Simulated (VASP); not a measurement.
# SiC (P6_3mc) in VASP: a series of runs

Runs on SiC. Level: PBE. Tasks: single point.

Program: VASP 6.6.1. These are calculated values, not measurements. Logs are shortened: lines on timing, memory, paths and dates and some standing lists are left out, and cuts for length are marked.

## (1) The cell of the first run

It takes space group P6_3mc (No. 186, hexagonal). The conventional cell has a = 3.092 Å, b = 3.092 Å, c = 5.074 Å, α = 90.00°, β = 90.00°, γ = 120.00°. Si (site symmetry 3m) has 4 C at 1.89 to 1.91 Å within 2.5 Å. C (site symmetry 3m) has 4 Si at 1.89 to 1.91 Å within 2.5 Å.

## (2) Single point, PBE

Input file INCAR:

```
PREC = Accurate ; ENCUT = 600
EDIFF = 1E-6 ; ISMEAR = 0
SIGMA = 0.02 ; LREAL = F
LASPH = T ; NELM = 120
ALGO = Normal ; ISIF = 2
LWAVE = F ; LCHARG = F
GGA = PE ; NBANDS = 16
GGA_COMPAT = F
```

Input file KPOINTS:

```
regular mesh
0
Gamma
  12 12 6
```

Input file POSCAR:

```
SiC
1.0
    3.0918315560      0.0000000000      0.0000000000
   -1.5459157780      2.6776046717      0.0000000000
    0.0000000000      0.0000000000      5.0741520903
Si C
2 2
Direct
    0.3333333333      0.6666666667      0.0005800042
    0.6666666667      0.3333333333      0.5005800042
    0.3333333333      0.6666666667      0.3764199958
    0.6666666667      0.3333333333      0.8764199958
```

Potentials or basis: VASP PAW PBE potentials, release 64 (Si, C).

On the command line:

```
$ cat potpaw_PBE.64/Si/POTCAR potpaw_PBE.64/C/POTCAR > POTCAR
$ mpirun -np 1 vasp_std > vasp.out
```

OUTCAR:

```text
PREC = Accurate
   ENCUT = 600
   EDIFF = 1E-6
   ISMEAR = 0
   LREAL = F
   LASPH = T
   NELM = 120
   ISIF = 2
   GGA = PE

 ion  position               nearest neighbor table
   1  0.333  0.667  0.001-   4 1.89   4 1.89   4 1.89   3 1.91   2 3.10   2 3.10   2 3.10   2 3.10
                             2 3.10   2 3.10
   2  0.667  0.333  0.501-   3 1.89   3 1.89   3 1.89   4 1.91   1 3.10   1 3.10   1 3.10   1 3.10
                             1 3.10   1 3.10
   3  0.333  0.667  0.376-   2 1.89   2 1.89   2 1.89   1 1.91
   4  0.667  0.333  0.876-   1 1.89   1 1.89   1 1.89   2 1.91

  LATTYP: Found a hexagonal cell.
 ALAT       =     3.0918315560
 C/A-ratio  =     1.6411476493

  Lattice vectors:

 A1 = (   3.0918315560,   0.0000000000,   0.0000000000)
 A2 = (  -1.5459157780,   2.6776046717,   0.0000000000)
 A3 = (   0.0000000000,   0.0000000000,   5.0741520903)

Analysis of symmetry for initial positions (statically):
=====================================================================
 Subroutine PRICEL returns:
 Original cell was already a primitive cell.

 Routine SETGRP: Setting up the symmetry group for a
 hexagonal supercell.

 Subroutine GETGRP returns: Found 12 space group operations
 (whereof  6 operations were pure point group operations)
 out of a pool of 24 trial point group operations.

The static configuration has the point symmetry C_3v.
 The point group associated with its full space group is C_6v.

Analysis of symmetry for dynamics (positions and initial velocities):
=====================================================================
 Subroutine PRICEL returns:
 Original cell was already a primitive cell.

 Routine SETGRP: Setting up the symmetry group for a
 hexagonal supercell.

 Subroutine GETGRP returns: Found 12 space group operations
 (whereof  6 operations were pure point group operations)
 out of a pool of 24 trial point group operations.

The dynamic configuration has the point symmetry C_3v.
 The point group associated with its full space group is C_6v.

 Subroutine INISYM returns: Found 12 space group operations
 (whereof  6 operations are pure point group operations),
 and found     1 'primitive' translations

----------------------------------------------------------------------------------------

                                     Primitive cell

  volume of cell :      42.0074

  direct lattice vectors                    reciprocal lattice vectors
     3.091831556  0.000000000  0.000000000     0.323432885  0.186734063  0.000000000
    -1.545915778  2.677604672  0.000000000     0.000000000  0.373468126  0.000000000
     0.000000000  0.000000000  5.074152090     0.000000000  0.000000000  0.197077262

  length of vectors
     3.091831556  3.091831556  5.074152090     0.373468126  0.373468126  0.197077262

  position of ions in fractional coordinates (direct lattice)
     0.333333333  0.666666667  0.000580004
     0.666666667  0.333333333  0.500580004
     0.333333333  0.666666667  0.376419996
     0.666666667  0.333333333  0.876419996

  ion indices of the primitive-cell ions
   primitive index   ion index
                 1           1
                 2           2
                 3           3
                 4           4

----------------------------------------------------------------------------------------

 KPOINTS: regular mesh

Automatic generation of k-mesh.
 Grid dimensions read from file:
 generate k-points for:   12   12    6

 Generating k-lattice:

  Cartesian coordinates                     Fractional coordinates (reciprocal lattice)
     0.026952740  0.015561172  0.000000000     0.083333333  0.000000000  0.000000000
     0.000000000  0.031122344  0.000000000     0.000000000  0.083333333  0.000000000
     0.000000000  0.000000000  0.032846210     0.000000000  0.000000000  0.166666667

  Length of vectors
     0.031122344  0.031122344  0.032846210

  Shift w.r.t. Gamma in fractional coordinates (k-lattice)
     0.000000000  0.000000000  0.000000000

 Subroutine IBZKPT returns following result:
 ===========================================

 Found     76 irreducible k-points:

 Following reciprocal coordinates:
            Coordinates               Weight
  0.000000  0.000000  0.000000      1.000000
  0.083333  0.000000  0.000000      6.000000
  0.166667  0.000000  0.000000      6.000000
  0.250000 -0.000000  0.000000      6.000000
  0.333333 -0.000000  0.000000      6.000000
  0.416667 -0.000000  0.000000      6.000000
[... 16 lines left out ...]
  0.250000 -0.000000  0.166667     12.000000
  0.333333 -0.000000  0.166667     12.000000
 [... further k-points ...]
   k-points           NKPTS =     76   k-points in BZ     NKDIM =     76   number of bands    NBANDS=     16
   number of dos      NEDOS =    301   number of ions     NIONS =      4
   total plane-waves  NPLWV =  32928
   dimension x,y,z NGX =    28 NGY =   28 NGZ =   42
   dimension x,y,z NGXF=    56 NGYF=   56 NGZF=   84
   ions per type =               2   2
   NGX,Y,Z   is equivalent  to a cutoff of  15.06, 15.06, 13.76 a.u.
   NGXF,Y,Z  is equivalent  to a cutoff of  30.11, 30.11, 27.52 a.u.
 SYSTEM =  unknown system
   PREC   = accura    normal or accurate (medium, high low for compatibility)
   ISTART =      0    job   : 0-new  1-cont  2-samecut
   ICHARG =      2    charge: 1-file 2-atom 10-const
   ISPIN  =      1    spin polarized calculation?
   LNONCOLLINEAR =      F non collinear calculations
   LSORBIT =      F    spin-orbit coupling
   LASPH  =      T    aspherical Exc in radial PAW
   ENCUT  =  600.0 eV  44.10 Ry    6.64 a.u.   6.18  6.18 10.13*2*pi/ulx,y,z
   NELM   =    120;   NELMIN=  2; NELMDL= -5     # of ELM steps
   EDIFF  = 0.1E-05   stopping-criterion for ELM
   LREAL  =      F    real-space projection
[... 7 lines left out ...]
   TEBEG  =    0.0;   TEEND  =   0.0 temperature during run
   PSTRESS=    0.0 pullay stress
   NELECT =      16.0000    total number of electrons
   NUPDOWN=      -1.0000    fix difference up-down
   EMIN   =  10.00;   EMAX   =-10.00  energy-range for DOS
   EFERMI =   0.00;   METHOD = LEGACY
   ISMEAR =     0;   SIGMA  =   0.02  broadening in eV -4-tet -1-fermi 0-gaus
   EFERMI_NEDOS =   21; number of points for ismear=-14 and -15
   IALGO  =     38    algorithm
   IMIX   =      4    mixing-type and parameters
     AMIX     =   0.40;   BMIX     =  1.00
     AMIX_MAG =   1.60;   BMIX_MAG =  1.00
  volume/ion in A,a.u.               =      10.50        70.87
  Fermi-wavevector in a.u.,A,eV,Ry     =   1.186696  2.242531 19.160377  1.408248
  Thomas-Fermi vector in A             =   2.322863
   LORBIT       =      0    0 simple, 1 ext, 2 COOP (PROOUT), +10 PAW based schemes
   GGA     = PE    functional components
   LHFCALC =     F    Hartree Fock is set to
   AEXX    =    0.0000 exact exchange contribution
   IVDW    =     0    specifies the selected vdW correction
   LEPSILON=     F    determine dielectric tensor
   LRPA    =     F    only Hartree local field effects (RPA)
 non-spin polarized calculation
 Gauss-broadening in eV      SIGMA  =   0.02
  energy-cutoff  :      600.00
  volume of cell :       42.01
 maximum number of plane-waves:      1420
 NGX is ok and might be reduce to    28

 number of electron      16.0000000 magnetization

 Free energy of the ion-electron system (eV)
  ---------------------------------------------------
  ext. energy  EPLUGINS =         0.00000000
  ---------------------------------------------------
  free energy    TOTEN  =       -30.11300369 eV

  energy without entropy =      -30.11300369  energy(sigma->0) =      -30.11300369

 E-fermi :   8.2520     XC(G=0): -11.2829

 val. band max:        8.0843255994   @ k =   0.0000   0.0000   0.0000
 cond. band min:      10.3882536677   @ k =   0.3333   0.3333   0.0000
 fundamental gap:      2.3039280683
 Fermi energy:         8.2520375428

 k-point     1 :       0.0000    0.0000    0.0000
  band No.  band energies     occupation
      1      -7.3615      2.00000
      2      -3.8524      2.00000
      3      -0.5242      2.00000
      4       6.7751      2.00000
      5       6.7751      2.00000
      6       7.9744      2.00000
[... 8 lines left out ...]
     15      16.9334      0.00000
     16      19.2982      0.00000

 k-point     2 :       0.0833    0.0000    0.0000
  band No.  band energies     occupation
      1      -7.2424      2.00000
      2      -3.7507      2.00000
      3      -0.4151      2.00000
      4       6.0948      2.00000
      5       6.5673      2.00000
      6       7.6204      2.00000
[... 8 lines left out ...]
     15      17.2350      0.00000
     16      18.4311      0.00000

 k-point     3 :       0.1667    0.0000    0.0000
  band No.  band energies     occupation
      1      -6.8884      2.00000
      2      -3.4546      2.00000
      3      -0.0974      2.00000
      4       4.6203      2.00000
      5       6.0968      2.00000
      6       6.5068      2.00000
[... 8 lines left out ...]
     15      17.5674      0.00000
     16      17.9046      0.00000

 k-point     4 :       0.2500   -0.0000    0.0000
  band No.  band energies     occupation
      1      -6.3108      2.00000
      2      -3.0012      2.00000
      3       0.3794      2.00000
      4       3.0211      2.00000
      5       5.1288      2.00000
      6       5.5853      2.00000
[... 8 lines left out ...]
     15      18.0465      0.00000
     16      18.8055      0.00000
[... 324 lines left out ...]
 k-point    22 :       0.1667    0.0000    0.1667
  band No.  band energies     occupation
      1      -6.7558      2.00000
      2      -3.9629      2.00000
      3       0.6046      2.00000
      4       4.7414      2.00000
      5       6.1221      2.00000
      6       6.1864      2.00000
[... 8 lines left out ...]
     15      17.7370      0.00000
     16      18.2684      0.00000

 k-point    23 :       0.2500   -0.0000    0.1667
  band No.  band energies     occupation
      1      -6.1803      2.00000
      2      -3.4727      2.00000
      3       0.9634      2.00000
      4       3.2246      2.00000
      5       4.7441      2.00000
      6       5.6818      2.00000
[... 8 lines left out ...]
     15      18.7519      0.00000
     16      18.7728      0.00000

 k-point    24 :       0.3333   -0.0000    0.1667
  band No.  band energies     occupation
      1      -5.4112      2.00000
      2      -2.8953      2.00000
      3       0.8015      2.00000
      4       2.5085      2.00000
      5       3.3300      2.00000
      6       5.2627      2.00000
[... 8 lines left out ...]
     15      19.2427      0.00000
     16      20.0134      0.00000

 [... further k-points ...]
[... 5 lines left out ...]
  --------------------------------------------------------------------------------------
  -------------------------------------------------------------------------------------
  Total       -0.0433585     -0.0433585     -0.0421939     -0.0000000      0.0000000      0.0000000
  in kB       -1.6537103     -1.6537103     -1.6092899     -0.0000000      0.0000000      0.0000000
  external PRESSURE =      -1.6389035 kB  Pullay stress =       0.0000000 kB

 VOLUME and BASIS-vectors are now :
 -----------------------------------------------------------------------------
  energy-cutoff  :      600.00
  volume of cell :       42.01
      direct lattice vectors                 reciprocal lattice vectors
     3.091831556  0.000000000  0.000000000     0.323432885  0.186734063  0.000000000
    -1.545915778  2.677604672  0.000000000     0.000000000  0.373468126  0.000000000
     0.000000000  0.000000000  5.074152090     0.000000000  0.000000000  0.197077262

 POSITION                                       TOTAL-FORCE (eV/Angst)
 -----------------------------------------------------------------------------------
     -0.00000      1.78507      0.00294         0.000000     -0.000000      0.000306
      1.54592      0.89253      2.54002        -0.000000      0.000000      0.000306
     -0.00000      1.78507      1.91001         0.000000     -0.000000     -0.000306
      1.54592      0.89253      4.44709         0.000000      0.000000     -0.000306
 -----------------------------------------------------------------------------------
    total drift:                               -0.000000      0.000000     -0.000160

  FREE ENERGIE OF THE ION-ELECTRON SYSTEM (eV)
  ---------------------------------------------------
  free  energy   TOTEN  =       -30.1130036927 eV

  energy  without entropy=      -30.1130036927  energy(sigma->0) =      -30.11300369
```

Run time: 93 s. Hardware: 1 thread of Intel Xeon (Emerald Rapids), shared host; peak memory 0.2 GiB.

What came out:

```yaml
Free_energy: -30.1130 eV
Pressure: -0.2 GPa
Band_gap_on_the_k_mesh: 2.30 eV (least direct gap 3.94 eV)
```

Levels at points of the mesh, in eV from the valence-band top:
```tsv
k point	band 4	band 5	band 6	band 7	band 8	band 9	band 10	band 11	band 12	band 13
(0.00, 0.00, 0.00)	-1.31	-1.31	-0.11	0.00	0.00	4.68	6.05	6.58	6.58	7.62
(0.50, 0.00, 0.00)	-6.25	-5.37	-3.29	-3.24	-1.19	2.75	4.21	6.76	7.07	9.91
(0.00, 0.00, 0.50)	-4.41	-0.71	-0.71	-0.71	-0.71	5.76	5.76	7.27	7.27	7.27
(0.50, 0.00, 0.50)	-8.19	-2.42	-2.42	-2.31	-2.31	3.25	3.25	5.19	5.19	10.26
```

A k mesh can miss the band edges.

## (3) Single point, PBE

Input file INCAR:

```
SYSTEM = SiC
ALGO = Normal ; EDIFF = 1E-6
ENCUT = 600 ; GGA = PE
GGA_COMPAT = .FALSE. ; ISIF = 2
ISMEAR = 0 ; LASPH = .TRUE.
LCHARG = .FALSE. ; LREAL = .FALSE.
LWAVE = .FALSE. ; NBANDS = 16
NELM = 120 ; PREC = Accurate
SIGMA = 0.02
```

Input file KPOINTS:

```
k-points
0
G
  12 12 6
  0 0 0
```

Input file POSCAR:

```
SiC
1.0
    3.0918315525      0.0000000000      0.0000000000
   -1.5459157762      2.6776046687      0.0000000000
    0.0000000000      0.0000000000      5.0741520885
Si C
2 2
Direct
    0.3333333333      0.6666666667      0.0005800041
    0.6666666667      0.3333333333      0.5005800041
    0.3333333333      0.6666666667      0.3764199959
    0.6666666667      0.3333333333      0.8764199959
```

Potentials or basis: VASP PAW PBE potentials, release 64 (Si, C).

On the command line:

```
$ cat potpaw_PBE.64/Si/POTCAR potpaw_PBE.64/C/POTCAR > POTCAR
$ mpirun -np 1 vasp_std > vasp.out
```

OUTCAR:

```text
SYSTEM = SiC
   EDIFF = 1E-6
   ENCUT = 600
   GGA = PE
   ISIF = 2
   ISMEAR = 0
   LASPH = .TRUE.
   LREAL = .FALSE.
   NELM = 120
   PREC = Accurate

 ion  position               nearest neighbor table
   1  0.333  0.667  0.001-   4 1.89   4 1.89   4 1.89   3 1.91   2 3.10   2 3.10   2 3.10   2 3.10
                             2 3.10   2 3.10
   2  0.667  0.333  0.501-   3 1.89   3 1.89   3 1.89   4 1.91   1 3.10   1 3.10   1 3.10   1 3.10
                             1 3.10   1 3.10
   3  0.333  0.667  0.376-   2 1.89   2 1.89   2 1.89   1 1.91
   4  0.667  0.333  0.876-   1 1.89   1 1.89   1 1.89   2 1.91

  LATTYP: Found a hexagonal cell.
 ALAT       =     3.0918315525
 C/A-ratio  =     1.6411476506

  Lattice vectors:

 A1 = (   3.0918315525,   0.0000000000,   0.0000000000)
 A2 = (  -1.5459157762,   2.6776046687,   0.0000000000)
 A3 = (   0.0000000000,   0.0000000000,   5.0741520885)

Analysis of symmetry for initial positions (statically):
=====================================================================
 Subroutine PRICEL returns:
[... 174 lines left out ...]
  free energy    TOTEN  =       -30.11300369 eV

  energy without entropy =      -30.11300369  energy(sigma->0) =      -30.11300369

 E-fermi :   8.2520     XC(G=0): -11.2829

 val. band max:        8.0843256268   @ k =   0.0000   0.0000   0.0000
 cond. band min:      10.3882536948   @ k =   0.3333   0.3333   0.0000
 fundamental gap:      2.3039280680
 Fermi energy:         8.2520375773

 k-point     1 :       0.0000    0.0000    0.0000
  band No.  band energies     occupation
      1      -7.3615      2.00000
      2      -3.8524      2.00000
      3      -0.5242      2.00000
      4       6.7751      2.00000
      5       6.7751      2.00000
      6       7.9744      2.00000
[... 433 lines left out ...]
      3       0.8015      2.00000
      4       2.5085      2.00000
      5       3.3300      2.00000
      6       5.2627      2.00000
[... 8 lines left out ...]
     15      19.2427      0.00000
     16      20.0134      0.00000

 [... further k-points ...]
[... 5 lines left out ...]
  --------------------------------------------------------------------------------------
  -------------------------------------------------------------------------------------
  Total       -0.0433583     -0.0433583     -0.0421938     -0.0000000      0.0000000      0.0000000
  in kB       -1.6537029     -1.6537029     -1.6092875     -0.0000000      0.0000000      0.0000000
  external PRESSURE =      -1.6388978 kB  Pullay stress =       0.0000000 kB

 VOLUME and BASIS-vectors are now :
 -----------------------------------------------------------------------------
  energy-cutoff  :      600.00
  volume of cell :       42.01
      direct lattice vectors                 reciprocal lattice vectors
     3.091831552  0.000000000  0.000000000     0.323432885  0.186734063  0.000000000
    -1.545915776  2.677604669  0.000000000     0.000000000  0.373468127  0.000000000
     0.000000000  0.000000000  5.074152088     0.000000000  0.000000000  0.197077262

 POSITION                                       TOTAL-FORCE (eV/Angst)
 -----------------------------------------------------------------------------------
     -0.00000      1.78507      0.00294         0.000000      0.000000      0.000306
      1.54592      0.89253      2.54002        -0.000000     -0.000000      0.000306
     -0.00000      1.78507      1.91001        -0.000000     -0.000000     -0.000306
      1.54592      0.89253      4.44709         0.000000      0.000000     -0.000306
 -----------------------------------------------------------------------------------
    total drift:                               -0.000000      0.000000     -0.000160

  FREE ENERGIE OF THE ION-ELECTRON SYSTEM (eV)
  ---------------------------------------------------
  free  energy   TOTEN  =       -30.1130036929 eV

  energy  without entropy=      -30.1130036929  energy(sigma->0) =      -30.11300369
```

stdout:

```text
POSCAR found type information on POSCAR SiC
 POSCAR found :  2 types and       4 ions
 scaLAPACK will be used
 LDA part: xc-table for (Slater+PW92), standard interpolation
 POSCAR, INCAR and KPOINTS ok, starting setup
 FFT: planning ... GRIDC
 FFT: planning ... GRID_SOFT
 FFT: planning ... GRID
 WAVECAR not read
 entering main loop
```

It used 60 s of CPU time on 1 thread of Intel Xeon 8481C, on a shared host.

Results:

| Property | Result |
| --- | --- |
| Free energy | -30.1130 eV |
| Pressure | -0.2 GPa |
| Band gap on the k mesh | 2.30 eV (least direct gap 3.94 eV) |

Levels at points of the mesh, in eV from the valence-band top:
```
           k point  band 4  band 5  band 6  band 7  band 8  band 9  band 10  band 11  band 12  band 13
(0.00, 0.00, 0.00)   -1.31   -1.31   -0.11    0.00    0.00    4.68     6.05     6.58     6.58     7.62
(0.50, 0.00, 0.00)   -6.25   -5.37   -3.29   -3.24   -1.19    2.75     4.21     6.76     7.07     9.91
(0.00, 0.00, 0.50)   -4.41   -0.71   -0.71   -0.71   -0.71    5.76     5.76     7.27     7.27     7.27
(0.50, 0.00, 0.50)   -8.19   -2.42   -2.42   -2.31   -2.31    3.25     3.25     5.19     5.19    10.26
```
